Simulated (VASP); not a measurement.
Here is a VASP 6.6.1 calculation.

File INCAR:

```
  PREC = Accurate
  ENCUT = 520
  EDIFF = 1E-7
  ISMEAR = 0
  SIGMA = 0.1
  LREAL = False
  LASPH = True
  NELM = 60
  ALGO = Fast
  ISIF = 2
  LWAVE = False
  LCHARG = True
  GGA = PE
  LELF = True
  LVHAR = True
  NBANDS = 24
```

The input KPOINTS:

```
Automatic mesh
0
Gamma
  18 18 18
```

File POSCAR:

```
CoPdO2
1.0
    1.3993737409      0.8079288060      5.8904240185
   -1.3993737409      0.8079288060      5.8904240185
    0.0000000000     -1.6158576120      5.8904240185
Co Pd O
1 1 2
Direct
    0.5000000000      0.5000000000      0.5000000000
    0.0000000000      0.0000000000      0.0000000000
    0.1121101103      0.1121101103      0.1121101103
    0.8878898897      0.8878898897      0.8878898897
```

Potentials or basis: VASP PAW PBE potentials, release 64 (Co, Pd, O).

Command:

```bash
$ cat potpaw_PBE.64/Co/POTCAR potpaw_PBE.64/Pd/POTCAR potpaw_PBE.64/O/POTCAR > POTCAR
$ mpirun -np 1 vasp_std > vasp.out
```

**Question.** Estimate the largest force.

**Answer.** 0.053 eV/Å.

**Question.** Estimate the pressure.

**Answer.** 12.0 GPa.

**Question.** What does it give for the band gap on the k mesh?

**Answer.** Zero (an odd number of electrons rules out a gap without spin polarisation).

Forces in eV/Å, atoms in the order of the input:
```
Co   0.000  0.000  0.000
Pd   0.000  0.000  0.000
O    0.000  0.000 -0.053
O    0.000  0.000  0.053
```

Caveat: the cell stands under pressure; an odd number of electrons without spin polarisation forces a metal; a magnetic or distorted state may lie lower; the run has no spin polarisation; semilocal functionals often make such compounds metallic where correlation or magnetic order opens a gap, which also shifts bond lengths. Spin polarisation is off, so any magnetic state and its effect on volume and gap are missing.

Cost: the PBE single point behind this (4 atoms in its input) needed 76 min of wall time on one MPI rank of virtual AMD Turin. The host was shared, so the time is rough.
